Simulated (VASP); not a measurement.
# HfTi3N4 (P4/mmm) in VASP: single point with PBE

Aim: the single point of HfTi3N4 with PBE.

Program: VASP 6.6.1. These are calculated values, not measurements. Logs are shortened: lines on timing, memory, paths and dates and some standing lists are left out, and cuts for length are marked.

### Step 1. The cell of the first run

The structure is tetragonal, space group P4/mmm (No. 123). Conventional cell: a = 3.074 Å, b = 3.074 Å, c = 8.676 Å, α = 90.00°, β = 90.00°, γ = 90.00°. Hf (site symmetry 4/mmm) has 6 N at 2.17 to 2.22 Å within 2.9 Å. Within 2.7 Å of Ti (site symmetry 4mm) lie 6 N at 2.05 to 2.29 Å. Within 2.8 Å of Ti (site symmetry 4/mmm) lie 6 N at 2.12 to 2.17 Å. Within 2.8 Å of N (site symmetry 4mm) lie 5 Ti at 2.12 to 2.17 Å and 1 Hf at 2.22 Å. N (site symmetry 4/mmm) has 6 Ti at 2.05 to 2.17 Å within 2.7 Å. Within 2.9 Å of N (site symmetry 4/mmm) lie 4 Hf at 2.17 Å and 2 Ti at 2.29 Å.

### Step 2. Single point, PBE

Contents of INCAR:

```
SYSTEM = HfTi3N4
PREC     = Accurate       ! precision mode
ENCUT    = 520            ! plane-wave cutoff, eV
EDIFF    = 1E-7           ! SCF threshold, eV
ISMEAR   = 0              ! smearing method
SIGMA    = 0.1            ! smearing width, eV
LREAL    = .FALSE.        ! projectors in reciprocal space
LASPH    = .TRUE.         ! aspherical terms in the spheres
NELM     = 80             ! most SCF steps
ALGO     = Normal         ! electronic algorithm
ISIF     = 2              ! what is computed and relaxed
LWAVE    = .FALSE.        ! write WAVECAR
LCHARG   = .FALSE.        ! write CHGCAR
GGA      = PE             ! functional
NBANDS   = 43             ! bands
```

Contents of KPOINTS:

```
regular mesh
0
G
  12 12 6
  0 0 0
```

Contents of POSCAR:

```
HfTi3N4
1.0
    3.0737782918      0.0000000000      0.0000000000
    0.0000000000      3.0737782918      0.0000000000
    0.0000000000      0.0000000000      8.6756982119
Hf Ti N
1 3 4
Direct
    0.0000000000      0.0000000000      0.0000000000
    0.5000000000      0.5000000000      0.2637363008
    0.0000000000      0.0000000000      0.5000000000
    0.5000000000      0.5000000000      0.7362636992
    0.0000000000      0.0000000000      0.2557942003
    0.5000000000      0.5000000000      0.5000000000
    0.0000000000      0.0000000000      0.7442057997
    0.5000000000      0.5000000000      0.0000000000
```

Potentials or basis: VASP PAW PBE potentials, release 64 (Hf_pv, Ti_sv, N).

Started as:

```
> cat potpaw_PBE.64/Hf_pv/POTCAR potpaw_PBE.64/Ti_sv/POTCAR potpaw_PBE.64/N/POTCAR > POTCAR
> mpirun -np 1 vasp_std > vasp.out
```

OUTCAR:

```text
SYSTEM = HfTi3N4
   PREC = Accurate
   ENCUT = 520
   EDIFF = 1E-7
   ISMEAR = 0
   LREAL = .FALSE.
   LASPH = .TRUE.
   NELM = 80
   ISIF = 2
   GGA = PE

 ion  position               nearest neighbor table
   1  0.000  0.000  0.000-   8 2.17   8 2.17   8 2.17   8 2.17   5 2.22   7 2.22   4 3.16   4 3.16
                             2 3.16   4 3.16   2 3.16   2 3.16   4 3.16   2 3.16
   2  0.500  0.500  0.264-   6 2.05   5 2.17   5 2.17   5 2.17   5 2.17   8 2.29   1 3.16   1 3.16
                             1 3.16   1 3.16
   3  0.000  0.000  0.500-   5 2.12   7 2.12   6 2.17   6 2.17   6 2.17   6 2.17
   4  0.500  0.500  0.736-   6 2.05   7 2.17   7 2.17   7 2.17   7 2.17   8 2.29   1 3.16   1 3.16
                             1 3.16   1 3.16
   5  0.000  0.000  0.256-   3 2.12   2 2.17   2 2.17   2 2.17   2 2.17   1 2.22
   6  0.500  0.500  0.500-   2 2.05   4 2.05   3 2.17   3 2.17   3 2.17   3 2.17
   7  0.000  0.000  0.744-   3 2.12   4 2.17   4 2.17   4 2.17   4 2.17   1 2.22
   8  0.500  0.500  0.000-   1 2.17   1 2.17   1 2.17   1 2.17   4 2.29   2 2.29

  LATTYP: Found a simple tetragonal cell.
 ALAT       =     3.0737782918
 C/A-ratio  =     2.8224866559

  Lattice vectors:

 A1 = (   3.0737782918,   0.0000000000,   0.0000000000)
 A2 = (   0.0000000000,   3.0737782918,   0.0000000000)
 A3 = (   0.0000000000,   0.0000000000,   8.6756982119)

Analysis of symmetry for initial positions (statically):
=====================================================================
 Subroutine PRICEL returns:
 Original cell was already a primitive cell.

 Routine SETGRP: Setting up the symmetry group for a
 simple tetragonal supercell.

 Subroutine GETGRP returns: Found 16 space group operations
 (whereof 16 operations were pure point group operations)
 out of a pool of 16 trial point group operations.

The static configuration has the point symmetry D_4h.

Analysis of symmetry for dynamics (positions and initial velocities):
=====================================================================
 Subroutine PRICEL returns:
 Original cell was already a primitive cell.

 Routine SETGRP: Setting up the symmetry group for a
 simple tetragonal supercell.

 Subroutine GETGRP returns: Found 16 space group operations
 (whereof 16 operations were pure point group operations)
 out of a pool of 16 trial point group operations.

The dynamic configuration has the point symmetry D_4h.

 Subroutine INISYM returns: Found 16 space group operations
 (whereof 16 operations are pure point group operations),
 and found     1 'primitive' translations

----------------------------------------------------------------------------------------

                                     Primitive cell

  volume of cell :      81.9690

  direct lattice vectors                    reciprocal lattice vectors
     3.073778292  0.000000000  0.000000000     0.325332508  0.000000000  0.000000000
     0.000000000  3.073778292  0.000000000     0.000000000  0.325332508  0.000000000
     0.000000000  0.000000000  8.675698212     0.000000000  0.000000000  0.115264498

  length of vectors
     3.073778292  3.073778292  8.675698212     0.325332508  0.325332508  0.115264498

  position of ions in fractional coordinates (direct lattice)
     0.000000000  0.000000000  0.000000000
     0.500000000  0.500000000  0.263736301
     0.000000000  0.000000000  0.500000000
     0.500000000  0.500000000  0.736263699
     0.000000000  0.000000000  0.255794200
     0.500000000  0.500000000  0.500000000
     0.000000000  0.000000000  0.744205800
     0.500000000  0.500000000  0.000000000

  ion indices of the primitive-cell ions
   primitive index   ion index
                 1           1
                 2           2
                 3           3
                 4           4
                 5           5
                 6           6
                 7           7
                 8           8

----------------------------------------------------------------------------------------

 KPOINTS: regular mesh

Automatic generation of k-mesh.
 Grid dimensions read from file:
 generate k-points for:   12   12    6

 Generating k-lattice:

  Cartesian coordinates                     Fractional coordinates (reciprocal lattice)
     0.027111042  0.000000000  0.000000000     0.083333333  0.000000000  0.000000000
     0.000000000  0.027111042  0.000000000     0.000000000  0.083333333  0.000000000
     0.000000000  0.000000000  0.019210750     0.000000000  0.000000000  0.166666667

  Length of vectors
     0.027111042  0.027111042  0.019210750

  Shift w.r.t. Gamma in fractional coordinates (k-lattice)
     0.000000000  0.000000000  0.000000000

 Subroutine IBZKPT returns following result:
 ===========================================

 Found    112 irreducible k-points:

 Following reciprocal coordinates:
            Coordinates               Weight
  0.000000  0.000000  0.000000      1.000000
  0.083333  0.000000  0.000000      4.000000
  0.166667  0.000000  0.000000      4.000000
  0.250000  0.000000  0.000000      4.000000
  0.333333  0.000000  0.000000      4.000000
  0.416667  0.000000  0.000000      4.000000
[... 16 lines left out ...]
  0.333333  0.333333  0.000000      4.000000
  0.416667  0.333333  0.000000      8.000000
 [... further k-points ...]
   k-points           NKPTS =    112   k-points in BZ     NKDIM =    112   number of bands    NBANDS=     43
   number of dos      NEDOS =    301   number of ions     NIONS =      8
   total plane-waves  NPLWV =  40320
   dimension x,y,z NGX =    24 NGY =   24 NGZ =   70
   dimension x,y,z NGXF=    48 NGYF=   48 NGZF=  140
   ions per type =               1   3   4
   NGX,Y,Z   is equivalent  to a cutoff of  12.98, 12.98, 13.41 a.u.
   NGXF,Y,Z  is equivalent  to a cutoff of  25.96, 25.96, 26.83 a.u.
 SYSTEM =  HfTi3N4
   PREC   = accura    normal or accurate (medium, high low for compatibility)
   ISTART =      0    job   : 0-new  1-cont  2-samecut
   ICHARG =      2    charge: 1-file 2-atom 10-const
   ISPIN  =      1    spin polarized calculation?
   LNONCOLLINEAR =      F non collinear calculations
   LSORBIT =      F    spin-orbit coupling
   LASPH  =      T    aspherical Exc in radial PAW
   ENCUT  =  520.0 eV  38.22 Ry    6.18 a.u.   5.72  5.72 16.13*2*pi/ulx,y,z
   NELM   =     80;   NELMIN=  2; NELMDL= -5     # of ELM steps
   EDIFF  = 0.1E-06   stopping-criterion for ELM
   LREAL  =      F    real-space projection
   EDIFFG = 0.1E-05   stopping-criterion for IOM
   NSW    =      0    number of steps for IOM
   IBRION =     -1    ionic relax: 0-MD 1-quasi-New 2-CG
   NFREE  =      0    steps in history (QN), initial steepest desc. (CG)
   ISIF   =      2    stress and relaxation
   ISYM   =      2    0-nonsym 1-usesym 2-fastsym
   POTIM  = 0.5000    time-step for ionic-motion
   TEBEG  =    0.0;   TEEND  =   0.0 temperature during run
   PSTRESS=    0.0 pullay stress
   NELECT =      66.0000    total number of electrons
   NUPDOWN=      -1.0000    fix difference up-down
   EMIN   =  10.00;   EMAX   =-10.00  energy-range for DOS
   EFERMI =   0.00;   METHOD = LEGACY
   ISMEAR =     0;   SIGMA  =   0.10  broadening in eV -4-tet -1-fermi 0-gaus
   EFERMI_NEDOS =   21; number of points for ismear=-14 and -15
   IALGO  =     38    algorithm
   IMIX   =      4    mixing-type and parameters
     AMIX     =   0.40;   BMIX     =  1.00
     AMIX_MAG =   1.60;   BMIX_MAG =  1.00
  volume/ion in A,a.u.               =      10.25        69.14
  Fermi-wavevector in a.u.,A,eV,Ry     =   1.523022  2.878095 31.560038  2.319597
  Thomas-Fermi vector in A             =   2.631522
   LORBIT       =      0    0 simple, 1 ext, 2 COOP (PROOUT), +10 PAW based schemes
   GGA     = PE    functional components
   LHFCALC =     F    Hartree Fock is set to
   AEXX    =    0.0000 exact exchange contribution
   IVDW    =     0    specifies the selected vdW correction
   LEPSILON=     F    determine dielectric tensor
   LRPA    =     F    only Hartree local field effects (RPA)
 non-spin polarized calculation
 Gauss-broadening in eV      SIGMA  =   0.10
  energy-cutoff  :      520.00
  volume of cell :       81.97
 maximum number of plane-waves:      2232
 NGX is ok and might be reduce to    24

 number of electron      66.0000020 magnetization

 Free energy of the ion-electron system (eV)
  ---------------------------------------------------
  ext. energy  EPLUGINS =         0.00000000
  ---------------------------------------------------
  free energy    TOTEN  =       -80.52720308 eV

  energy without entropy =      -80.51136893  energy(sigma->0) =      -80.51928600

 E-fermi :  10.2652     XC(G=0): -12.8103

 val. band max:       10.2554633294   @ k =   0.0833   0.0833   0.5000
 cond. band min:      10.2737406734   @ k =   0.1667   0.1667   0.0000
 fundamental gap:      0.0182773441
 Fermi energy:        10.2652003952

 k-point     1 :       0.0000    0.0000    0.0000
  band No.  band energies     occupation
      1     -47.6253      2.00000
      2     -47.6019      2.00000
      3     -47.5091      2.00000
      4     -24.0412      2.00000
      5     -23.9266      2.00000
      6     -23.8339      2.00000
[... 35 lines left out ...]
     42      11.9402      0.00000
     43      11.9402      0.00000

 k-point     2 :       0.0833    0.0000    0.0000
  band No.  band energies     occupation
      1     -47.6225      2.00000
      2     -47.6003      2.00000
      3     -47.5088      2.00000
      4     -24.0364      2.00000
      5     -23.9434      2.00000
      6     -23.8390      2.00000
[... 35 lines left out ...]
     42      11.9463      0.00000
     43      12.1183      0.00000

 k-point     3 :       0.1667    0.0000    0.0000
  band No.  band energies     occupation
      1     -47.6146      2.00000
      2     -47.5959      2.00000
      3     -47.5080      2.00000
      4     -24.0266      2.00000
      5     -23.9881      2.00000
      6     -23.8644      2.00000
[... 919 lines left out ...]
      6     -24.0029      2.00000
[... 35 lines left out ...]
     42      12.9637      0.00000
     43      13.1256      0.00000

 k-point    24 :       0.4167    0.3333    0.0000
  band No.  band energies     occupation
      1     -47.5633      2.00000
      2     -47.5623      2.00000
      3     -47.4923      2.00000
      4     -24.0684      2.00000
      5     -24.0502      2.00000
      6     -24.0182      2.00000
[... 35 lines left out ...]
     42      12.9585      0.00000
     43      13.0888      0.00000

 [... further k-points ...]

------------------------ aborting loop because EDIFF is reached ----------------------------------------

  FORCE on cell =-STRESS in cart. coord.  units (eV):
  Direction    XX          YY          ZZ          XY          YZ          ZX
  --------------------------------------------------------------------------------------
  -------------------------------------------------------------------------------------
  Total       -0.2141668     -0.2141668     -0.1715664      0.0000000      0.0000000      0.0000000
  in kB       -4.1861346     -4.1861346     -3.3534623      0.0000000      0.0000000      0.0000000
  external PRESSURE =      -3.9085771 kB  Pullay stress =       0.0000000 kB

 VOLUME and BASIS-vectors are now :
 -----------------------------------------------------------------------------
  energy-cutoff  :      520.00
  volume of cell :       81.97
      direct lattice vectors                 reciprocal lattice vectors
     3.073778292  0.000000000  0.000000000     0.325332508  0.000000000  0.000000000
     0.000000000  3.073778292  0.000000000     0.000000000  0.325332508  0.000000000
     0.000000000  0.000000000  8.675698212     0.000000000  0.000000000  0.115264498

 POSITION                                       TOTAL-FORCE (eV/Angst)
 -----------------------------------------------------------------------------------
      0.00000      0.00000      0.00000        -0.000000     -0.000000      0.000000
      1.53689      1.53689      2.28810         0.000000      0.000000     -0.025149
      0.00000      0.00000      4.33785        -0.000000     -0.000000      0.000000
      1.53689      1.53689      6.38760        -0.000000      0.000000      0.025149
      0.00000      0.00000      2.21919        -0.000000     -0.000000     -0.076503
      1.53689      1.53689      4.33785        -0.000000     -0.000000      0.000000
      0.00000      0.00000      6.45650        -0.000000     -0.000000      0.076503
      1.53689      1.53689      0.00000        -0.000000     -0.000000      0.000000
 -----------------------------------------------------------------------------------
    total drift:                                0.000000     -0.000000      0.000000

  FREE ENERGIE OF THE ION-ELECTRON SYSTEM (eV)
  ---------------------------------------------------
  free  energy   TOTEN  =       -80.5272030810 eV

  energy  without entropy=      -80.5113689270  energy(sigma->0) =      -80.51928600
```

Wall time 4.1 min (1 thread of Intel Xeon 6975P-C (Granite Rapids), shared host); peak memory 0.43 GiB.

Results:

```
Free energy            : -80.5272 eV
Pressure               : -0.4 GPa
Largest force          : 0.077 eV/Å
Band gap on the k mesh : zero (bands 33 and 34 overlap by 3.09 eV)
```

Forces in eV/Å, atoms in the order of the input:
```
Hf   0.000  0.000  0.000
Ti   0.000  0.000 -0.025
Ti   0.000  0.000  0.000
Ti   0.000  0.000  0.025
N    0.000  0.000 -0.077
N    0.000  0.000  0.000
N    0.000  0.000  0.077
N    0.000  0.000  0.000
```

Caveat: spin-orbit coupling is left out, which moves the levels of the heavy elements.
